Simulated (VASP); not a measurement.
# MgW (P2/c) in VASP: single point with PBE

Aim: the single point of MgW with PBE.

Program: VASP 6.6.1. These are calculated values, not measurements. Logs are shortened: lines on timing, memory, paths and dates and some standing lists are left out, and cuts for length are marked.

## Step 1: The cell of the first run

The structure is monoclinic, space group P2/c (No. 13). Conventional cell: a = 4.680 Å, b = 5.660 Å, c = 4.920 Å, α = 90.00°, β = 90.33°, γ = 90.00°. Mg (site symmetry 2) has 6 W at 2.83 to 3.48 Å and 2 Mg at 3.37 Å within 3.7 Å. Within 3.5 Å of W (site symmetry 2) lie 2 W at 2.61 Å and 6 Mg at 2.83 to 3.48 Å.

## Step 2: Single point, PBE

Contents of INCAR:

```
SYSTEM = MgW
ALGO = Normal
EDIFF = 1E-6
ENCUT = 520
GGA = PE
ISIF = 2
ISMEAR = -1
LASPH = .TRUE.
LCHARG = .FALSE.
LREAL = .FALSE.
LWAVE = .FALSE.
NBANDS = 24
NELM = 100
PREC = Accurate
SIGMA = 0.05
```

Contents of KPOINTS:

```
k-points
0
G
  7 6 7
  0 0 0
```

Contents of POSCAR:

```
MgW
1.0
    4.6800000000      0.0000000000      0.0000000000
    0.0000000000      5.6600000000      0.0000000000
   -0.0283400000      0.0000000000      4.9199200000
Mg W
2 2
Direct
    0.5000000000      0.2035474037      0.7500000000
    0.5000000000      0.7964525963      0.2500000000
    0.0000000000      0.9222236520      0.7500000000
    0.0000000000      0.0777763480      0.2500000000
```

Potentials or basis: VASP PAW PBE potentials, release 64 (Mg, W_sv).

On the command line:

```console
> cat potpaw_PBE.64/Mg/POTCAR potpaw_PBE.64/W_sv/POTCAR > POTCAR
> mpirun -np 1 vasp_std > vasp.out
```

OUTCAR:

```text
SYSTEM = MgW
   EDIFF = 1E-6
   ENCUT = 520
   GGA = PE
   ISIF = 2
   ISMEAR = -1
   LASPH = .TRUE.
   LREAL = .FALSE.
   NELM = 100
   PREC = Accurate

 ion  position               nearest neighbor table
   1  0.500  0.204  0.750-   3 2.83   3 2.83   2 3.37   2 3.37   4 3.46   4 3.46   4 3.48   4 3.48

   2  0.500  0.796  0.250-   4 2.83   4 2.83   1 3.37   1 3.37   3 3.46   3 3.46   3 3.48   3 3.48

   3  0.000  0.922  0.750-   4 2.61   4 2.61   1 2.83   1 2.83   2 3.46   2 3.46   2 3.48   2 3.48

   4  0.000  0.078  0.250-   3 2.61   3 2.61   2 2.83   2 2.83   1 3.46   1 3.46   1 3.48   1 3.48

  LATTYP: Found a simple monoclinic cell.
 ALAT       =     4.6800000000
 B/A-ratio  =     1.2094017094
 C/A-ratio  =     1.0512823979
 COS(beta)  =    -0.0057601607

  Lattice vectors:

 A1 = (   4.6800000000,   0.0000000000,   0.0000000000)
 A2 = (   0.0000000000,   5.6600000000,   0.0000000000)
 A3 = (  -0.0283400000,   0.0000000000,   4.9199200000)

Analysis of symmetry for initial positions (statically):
=====================================================================
 Subroutine PRICEL returns:
 Original cell was already a primitive cell.

 Routine SETGRP: Setting up the symmetry group for a
 simple monoclinic supercell.

 Subroutine GETGRP returns: Found  4 space group operations
 (whereof  2 operations were pure point group operations)
 out of a pool of  4 trial point group operations.

The static configuration has the point symmetry S_2 .
 The point group associated with its full space group is C_2h.

Analysis of symmetry for dynamics (positions and initial velocities):
=====================================================================
 Subroutine PRICEL returns:
 Original cell was already a primitive cell.

 Routine SETGRP: Setting up the symmetry group for a
 simple monoclinic supercell.

 Subroutine GETGRP returns: Found  4 space group operations
 (whereof  2 operations were pure point group operations)
 out of a pool of  4 trial point group operations.

The dynamic configuration has the point symmetry S_2 .
 The point group associated with its full space group is C_2h.

 Subroutine INISYM returns: Found  4 space group operations
 (whereof  2 operations are pure point group operations),
 and found     1 'primitive' translations

----------------------------------------------------------------------------------------

                                     Primitive cell

  volume of cell :     130.3228

  direct lattice vectors                    reciprocal lattice vectors
     4.680000000  0.000000000  0.000000000     0.213675214  0.000000000  0.001230824
     0.000000000  5.660000000  0.000000000     0.000000000  0.176678445  0.000000000
    -0.028340000  0.000000000  4.919920000     0.000000000  0.000000000  0.203255337

  length of vectors
     4.680000000  5.660000000  4.920001622     0.213678759  0.176678445  0.203255337

  position of ions in fractional coordinates (direct lattice)
     0.500000000  0.203547404  0.750000000
     0.500000000  0.796452596  0.250000000
     1.000000000  0.922223652  0.750000000
     1.000000000  0.077776348  0.250000000

  ion indices of the primitive-cell ions
   primitive index   ion index
                 1           1
                 2           2
                 3           3
                 4           4

----------------------------------------------------------------------------------------

 KPOINTS: k-points

Automatic generation of k-mesh.
 Grid dimensions read from file:
 generate k-points for:    7    6    7

 Generating k-lattice:

  Cartesian coordinates                     Fractional coordinates (reciprocal lattice)
     0.030525031  0.000000000  0.000175832     0.142857143  0.000000000 -0.000000000
     0.000000000  0.029446408  0.000000000     0.000000000  0.166666667  0.000000000
     0.000000000  0.000000000  0.029036477     0.000000000  0.000000000  0.142857143

  Length of vectors
     0.030525537  0.029446408  0.029036477

  Shift w.r.t. Gamma in fractional coordinates (k-lattice)
     0.000000000  0.000000000  0.000000000

 Subroutine IBZKPT returns following result:
 ===========================================

 Found    100 irreducible k-points:

 Following reciprocal coordinates:
            Coordinates               Weight
  0.000000  0.000000  0.000000      1.000000
  0.142857  0.000000 -0.000000      2.000000
  0.285714  0.000000  0.000000      2.000000
  0.428571  0.000000  0.000000      2.000000
  0.000000  0.166667  0.000000      2.000000
  0.142857  0.166667 -0.000000      4.000000
[... 16 lines left out ...]
 -0.142857  0.000000  0.142857      2.000000
  0.000000  0.166667  0.142857      4.000000
 [... further k-points ...]
   k-points           NKPTS =    100   k-points in BZ     NKDIM =    100   number of bands    NBANDS=     24
   number of dos      NEDOS =    301   number of ions     NIONS =      4
   total plane-waves  NPLWV =  60480
   dimension x,y,z NGX =    36 NGY =   42 NGZ =   40
   dimension x,y,z NGXF=    72 NGYF=   84 NGZF=   80
   ions per type =               2   2
   NGX,Y,Z   is equivalent  to a cutoff of  12.79, 12.34, 13.52 a.u.
   NGXF,Y,Z  is equivalent  to a cutoff of  25.58, 24.67, 27.03 a.u.
 SYSTEM =  MgW
   PREC   = accura    normal or accurate (medium, high low for compatibility)
   ISTART =      0    job   : 0-new  1-cont  2-samecut
   ICHARG =      2    charge: 1-file 2-atom 10-const
   ISPIN  =      1    spin polarized calculation?
   LNONCOLLINEAR =      F non collinear calculations
   LSORBIT =      F    spin-orbit coupling
   LASPH  =      T    aspherical Exc in radial PAW
   ENCUT  =  520.0 eV  38.22 Ry    6.18 a.u.   8.70 10.52  9.15*2*pi/ulx,y,z
   NELM   =    100;   NELMIN=  2; NELMDL= -5     # of ELM steps
   EDIFF  = 0.1E-05   stopping-criterion for ELM
   LREAL  =      F    real-space projection
   EDIFFG = 0.1E-04   stopping-criterion for IOM
   NSW    =      0    number of steps for IOM
   IBRION =     -1    ionic relax: 0-MD 1-quasi-New 2-CG
   NFREE  =      0    steps in history (QN), initial steepest desc. (CG)
   ISIF   =      2    stress and relaxation
   ISYM   =      2    0-nonsym 1-usesym 2-fastsym
   POTIM  = 0.5000    time-step for ionic-motion
   TEBEG  =    0.0;   TEEND  =   0.0 temperature during run
   PSTRESS=    0.0 pullay stress
   NELECT =      32.0000    total number of electrons
   NUPDOWN=      -1.0000    fix difference up-down
   EMIN   =  10.00;   EMAX   =-10.00  energy-range for DOS
   EFERMI =   0.00;   METHOD = LEGACY
   ISMEAR =    -1;   SIGMA  =   0.05  broadening in eV -4-tet -1-fermi 0-gaus
   EFERMI_NEDOS =   21; number of points for ismear=-14 and -15
   IALGO  =     38    algorithm
   IMIX   =      4    mixing-type and parameters
     AMIX     =   0.40;   BMIX     =  1.00
     AMIX_MAG =   1.60;   BMIX_MAG =  1.00
  volume/ion in A,a.u.               =      32.58       219.87
  Fermi-wavevector in a.u.,A,eV,Ry     =   1.025144  1.937241 14.298627  1.050919
  Thomas-Fermi vector in A             =   2.158968
   LORBIT       =      0    0 simple, 1 ext, 2 COOP (PROOUT), +10 PAW based schemes
   GGA     = PE    functional components
   LHFCALC =     F    Hartree Fock is set to
   AEXX    =    0.0000 exact exchange contribution
   IVDW    =     0    specifies the selected vdW correction
   LEPSILON=     F    determine dielectric tensor
   LRPA    =     F    only Hartree local field effects (RPA)
 non-spin polarized calculation
  energy-cutoff  :      520.00
  volume of cell :      130.32
 maximum number of plane-waves:      3535
   NGX = 17   NGY = 21   NGZ = 19

 number of electron      32.0000007 magnetization

 Free energy of the ion-electron system (eV)
  ---------------------------------------------------
  ext. energy  EPLUGINS =         0.00000000
  ---------------------------------------------------
  free energy    TOTEN  =       -21.74990711 eV

  energy without entropy =      -21.71722245  energy(sigma->0) =      -21.73356478

 E-fermi :   1.8979     XC(G=0):  -8.3148

 val. band max:        1.8973620215   @ k =   0.0000   0.3333   0.0000
 cond. band min:       1.9110278818   @ k =   0.0000   0.1667   0.0000
 fundamental gap:      0.0136658603
 Fermi energy:         1.8978568771

 k-point     1 :       0.0000    0.0000    0.0000
  band No.  band energies     occupation
      1     -71.9578      2.00000
      2     -71.8568      2.00000
      3     -36.5293      2.00000
      4     -36.1894      2.00000
      5     -36.1711      2.00000
      6     -36.1400      2.00000
[... 16 lines left out ...]
     23       4.8940      0.00000
     24       7.0079      0.00000

 k-point     2 :       0.1429    0.0000   -0.0000
  band No.  band energies     occupation
      1     -71.9578      2.00000
      2     -71.8568      2.00000
      3     -36.5293      2.00000
      4     -36.1894      2.00000
      5     -36.1711      2.00000
      6     -36.1403      2.00000
[... 16 lines left out ...]
     23       4.8475      0.00000
     24       6.8135      0.00000

 k-point     3 :       0.2857    0.0000    0.0000
  band No.  band energies     occupation
      1     -71.9578      2.00000
      2     -71.8568      2.00000
      3     -36.5293      2.00000
      4     -36.1894      2.00000
      5     -36.1710      2.00000
      6     -36.1411      2.00000
[... 16 lines left out ...]
     23       4.8120      0.00000
     24       6.2873      0.00000
[... 514 lines left out ...]
 k-point    23 :      -0.1429    0.0000    0.1429
  band No.  band energies     occupation
      1     -71.9529      2.00000
      2     -71.8619      2.00000
      3     -36.5036      2.00000
      4     -36.2018      2.00000
      5     -36.1440      2.00000
      6     -36.1331      2.00000
[... 16 lines left out ...]
     23       5.1633      0.00000
     24       6.8367      0.00000

 k-point    24 :       0.0000    0.1667    0.1429
  band No.  band energies     occupation
      1     -71.9529      2.00000
      2     -71.8619      2.00000
      3     -36.5037      2.00000
      4     -36.2018      2.00000
      5     -36.1441      2.00000
      6     -36.1328      2.00000
[... 16 lines left out ...]
     23       5.3137      0.00000
     24       6.2281      0.00000

 [... further k-points ...]

------------------------ aborting loop because EDIFF is reached ----------------------------------------

  FORCE on cell =-STRESS in cart. coord.  units (eV):
  Direction    XX          YY          ZZ          XY          YZ          ZX
  --------------------------------------------------------------------------------------
  -------------------------------------------------------------------------------------
  Total       -5.0623251     -3.9645271    -15.2713183      0.0000000      0.0000000      0.0761080
  in kB      -62.2358016    -48.7395643   -187.7443117      0.0000000      0.0000000      0.9356649
  external PRESSURE =     -99.5732259 kB  Pullay stress =       0.0000000 kB

 VOLUME and BASIS-vectors are now :
 -----------------------------------------------------------------------------
  energy-cutoff  :      520.00
  volume of cell :      130.32
      direct lattice vectors                 reciprocal lattice vectors
     4.680000000  0.000000000  0.000000000     0.213675214  0.000000000  0.001230824
     0.000000000  5.660000000  0.000000000     0.000000000  0.176678445  0.000000000
    -0.028340000  0.000000000  4.919920000     0.000000000  0.000000000  0.203255337

 POSITION                                       TOTAL-FORCE (eV/Angst)
 -----------------------------------------------------------------------------------
      2.31874      1.15208      3.68994         0.000000     -0.012224      0.000000
      2.33291      4.50792      1.22998         0.000000      0.012224     -0.000000
     -0.02125      5.21979      3.68994        -0.000000     -0.024241     -0.000000
     -0.00709      0.44021      1.22998        -0.000000      0.024241      0.000000
 -----------------------------------------------------------------------------------
    total drift:                                0.000000      0.000000     -0.000000

  FREE ENERGIE OF THE ION-ELECTRON SYSTEM (eV)
  ---------------------------------------------------
  free  energy   TOTEN  =       -21.7499071104 eV

  energy  without entropy=      -21.7172224485  energy(sigma->0) =      -21.73356478
```

Wall time 3.9 min (1 thread of Intel Xeon (Emerald Rapids), shared host); peak memory 0.44 GiB.

What came out:

```yaml
Free_energy: -21.7499 eV
Pressure: -10.0 GPa
Largest_force: 0.024 eV/Å
Band_gap_on_the_k_mesh: zero (bands 16 and 17 overlap by 0.40 eV)
```

Forces on the atoms (eV/Å):
```
Mg   0.000 -0.012  0.000
Mg   0.000  0.012  0.000
W    0.000 -0.024  0.000
W    0.000  0.024  0.000
```

Stress tensor (GPa, compression positive):
```
 -6.22   0.00   0.09
  0.00  -4.87   0.00
  0.09   0.00 -18.77
```

Levels at points of the mesh, in eV from the Fermi level:
| k point | band 13 | band 14 | band 15 | band 16 | band 17 | band 18 | band 19 | band 20 |
| --- | --- | --- | --- | --- | --- | --- | --- | --- |
| (0.00, 0.00, 0.00) | -0.95 | -0.50 | -0.39 | -0.37 | 0.02 | 0.52 | 1.39 | 1.53 |
| (0.00, 0.50, 0.00) | -0.75 | -0.71 | -0.57 | -0.01 | 0.28 | 0.34 | 0.53 | 2.19 |

Caveat: the stress differs along the axes, from -19 to -5 GPa; spin-orbit coupling is left out, which moves the levels of the heavy elements.
